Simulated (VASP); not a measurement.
Wanted: the native input for a VASP 6.6.1 run.

```yaml
Task: single point
Functional: PBE
Potentials_or_basis: VASP PAW PBE potentials, release 64 (Mo_sv, S)
Cutoff: 500 eV
k_mesh: 6 × 6 × 2
Occupations: gaussian, width 0.1 eV
Spin: no spin polarisation
Dipole_correction: no
Further_INCAR_settings: ALGO = Normal; EDIFF = 1e-06; NBANDS = 28
```

The structure of MoS lies in POSCAR:

```
MoS
1.0
    4.0021335784      0.0000000000      0.0000000000
   -2.0010667892      3.4659493482      0.0000000000
    0.0000000000      0.0000000000      5.1359121543
Mo S
2 2
Direct
    0.3333333333      0.6666666667      0.2500000000
    0.6666666667      0.3333333333      0.7500000000
    0.3333333333      0.6666666667      0.7500000000
    0.6666666667      0.3333333333      0.2500000000
```

These files were run (other wordings do the same):

INCAR

```
SYSTEM = MoS
ALGO = Normal
EDIFF = 1E-6
ENCUT = 500
GGA = PE
GGA_COMPAT = .FALSE.
ISIF = 2
ISMEAR = 0
LASPH = .TRUE.
LCHARG = .FALSE.
LREAL = .FALSE.
LWAVE = .FALSE.
NBANDS = 28
NELM = 120
PREC = Accurate
SIGMA = 0.1
```

KPOINTS

```
k-points
0
G
  6 6 2
  0 0 0
```

Potentials or basis: VASP PAW PBE potentials, release 64 (Mo_sv, S).

Command:

```sh
$ cat potpaw_PBE.64/Mo_sv/POTCAR potpaw_PBE.64/S/POTCAR > POTCAR
$ mpirun -np 1 vasp_std > vasp.out
```

Results of the run:

The pressure is 0.0 GPa and the band gap on the k mesh is zero (bands 20 and 21 overlap by 0.86 eV).

Caveat: the k points lie up to 0.61 Å⁻¹ apart, too coarse for converged energies and pressures of a metal.

Run time: 18 s on 1 thread of Intel(R) Xeon(R) Processor (Emerald Rapids) (shared host), peak memory 0.18 GiB.
